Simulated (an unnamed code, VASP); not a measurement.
# SnGeC in VASP and in the unnamed code

The input INCAR:

```
SYSTEM = SnGeC
ALGO     = Normal         ! electronic algorithm
DIPOL    = 0.5 0.5 0.294
EDIFF    = 1E-6           ! SCF threshold, eV
ENCUT    = 520            ! plane-wave cutoff, eV
GGA      = PE             ! functional
GGA_COMPAT= .FALSE.      
IDIPOL   = 3            
ISIF     = 2              ! what is computed and relaxed
ISMEAR   = 0              ! smearing method
ISPIN    = 2              ! spin polarisation
IVDW     = 12             ! dispersion correction
LASPH    = .TRUE.         ! aspherical terms in the spheres
LCHARG   = .TRUE.         ! write CHGCAR
LDIPOL   = .TRUE.       
LELF     = .TRUE.         ! ELF
LORBIT   = 11             ! projections on sites
LREAL    = .FALSE.        ! projectors in reciprocal space
LVACPOTAV= .TRUE.       
LVHAR    = .TRUE.       
LWAVE    = .FALSE.        ! write WAVECAR
MAGMOM   = 0 0 2          ! initial moments
NBANDS   = 27             ! bands
NELM     = 200            ! most SCF steps
NELMDL   = -8           
PREC     = Accurate       ! precision mode
SIGMA    = 0.05           ! smearing width, eV
```

KPOINTS

```
k-points
0
G
  6 6 1
  0 0 0
```

File POSCAR:

```
SnGeC
1.0
    4.3384064002      0.0000000000      0.0000000000
   -2.1692032001      3.7571701546      0.0000000000
    0.0000000000      0.0000000000     17.7770937328
Ge Sn C
1 1 1
Direct
    0.3333333333      0.6666666667      0.2687218622
    0.6666666667      0.3333333333      0.2250086578
    0.8888888889      0.1111111111      0.3874139292
```

Input for the unnamed code:

```yaml
crystal:
  lattice:
    - [4.3384064002, 0.0, 0.0]
    - [-2.1692032001, 3.7571701546, 0.0]
    - [0.0, 0.0, 17.7770937328]
  atoms:
    - { symbol: Ge, position: [0.3333333333, 0.6666666667, 0.2687218622] }
    - { symbol: Sn, position: [0.6666666667, 0.3333333333, 0.2250086578] }
    - { symbol: C, position: [0.8888888889, 0.1111111111, 0.3874139292], spin: 2.0 }
basis:
  ecutwfc: 420
kpoints:
  mp_grid: { grid: [6, 6, 1] }
hamiltonian:
  xc: pbe
  pseudopotentials: { kind: paw, paw: { folder: soft_1 } }
  dispersion: d3bj
scf:
  occupations: { method: gaussian, width: 0.05 }
output:
  forces: true
  eigenvalues: true
  populations: true
magnetization:
  spin_polarized: true
efield:
  axis: 3
  dipole_correction: true
  ramp_width: 0.04
```

Alike in both runs: task single point; functional PBE; dispersion D3(BJ); k mesh 6 × 6 × 1; occupations gaussian, width 0.05 eV; collinear spin.

```csv
,VASP,unnamed code
version,VASP 6.6.1,unnamed code
potentials or method,"VASP PAW PBE potentials, release 64 (Ge_d, Sn_d, C)","scalar-relativistic, plane waves, PAW"
plane-wave cutoff (eV),520,420
valence electrons in the cell,32,32
```

|  | VASP | unnamed code | unnamed code less VASP |
| --- | --- | --- | --- |
| gap on the k mesh at the Fermi level (eV) | none | none | - |
| rms of the force components (eV/Å) | 0.598 | 0.598 | 0.0000 |
| net moment per atom (μB) | 0.63 | 0.63 | 0.000 |
| size of the moment on the site where the two differ most (μB) | 0.90 | 1.59 | +0.694 |
| work function, face that differs most (eV) | 5.86 | 5.86 | +0.003 |

Site moments also hang on the region over which each program counts them. Atom by atom the forces differ by 0.001 eV/Å (rms over components). A gap of «none» marks a metal or a gap that the smearing closes.

Run times:

|  | VASP | unnamed code |
| --- | --- | --- |
| wall time | not given | 26 s |
| run on | 1 core | 1 thread |
| processor | virtual AMD Turin | Arm Neoverse V1 |
| launch command | `mpirun -np 1 vasp_std > vasp.out` | `dft run input.yaml --threads 1 --pin off --max-ram 3072MiB --backend cpu --events-out ev --progress --plain --runs-dir out` |

Each run was timed once on a shared host, so it is rough. A run may also have computed things that aren't shown. The unnamed code was a development build.
